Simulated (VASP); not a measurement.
A run of VASP 6.6.1:

File INCAR:

```
SYSTEM = Ga3P
PREC = Accurate
ENCUT = 500
EDIFF = 1E-7
ISMEAR = 0
SIGMA = 0.2
LREAL = .False.
LASPH = .True.
NELM = 120
ALGO = Normal
ISIF = 3
LWAVE = .False.
LCHARG = .False.
GGA = PE
IBRION = 2
NSW = 36
EDIFFG = -0.08
GGA_COMPAT = .False.
NELMIN = 4
```

File KPOINTS:

```
Automatic mesh
0
Gamma
  5 5 5
  0 0 0
```

Contents of POSCAR:

```
Ga3P
1.0
    4.2685957300      0.0000000000      0.0000000000
    0.0000000000      4.2685957300      0.0000000000
    0.0000000000      0.0000000000      4.2685957300
Ga P
3 1
Direct
    0.0000000000      0.5000000000      0.5000000000
    0.5000000000      0.0000000000      0.5000000000
    0.5000000000      0.5000000000      0.0000000000
    0.0000000000      0.0000000000      0.0000000000
```

Potentials or basis: VASP PAW PBE potentials, release 64 (Ga_d, P).

The run is started by

```bash
$ cat potpaw_PBE.64/Ga_d/POTCAR potpaw_PBE.64/P/POTCAR > POTCAR
$ mpirun -np 1 vasp_std > vasp.out
```

Hardware: 1 thread of Intel Xeon 8481C (shared host).

Problem. Estimate the wall time of this run.

Solution. It took 44 s on 1 thread of Intel Xeon 8481C (shared host), peak memory 0.18 GiB. Counts: scf iterations 22, k points 10, ion steps 2.
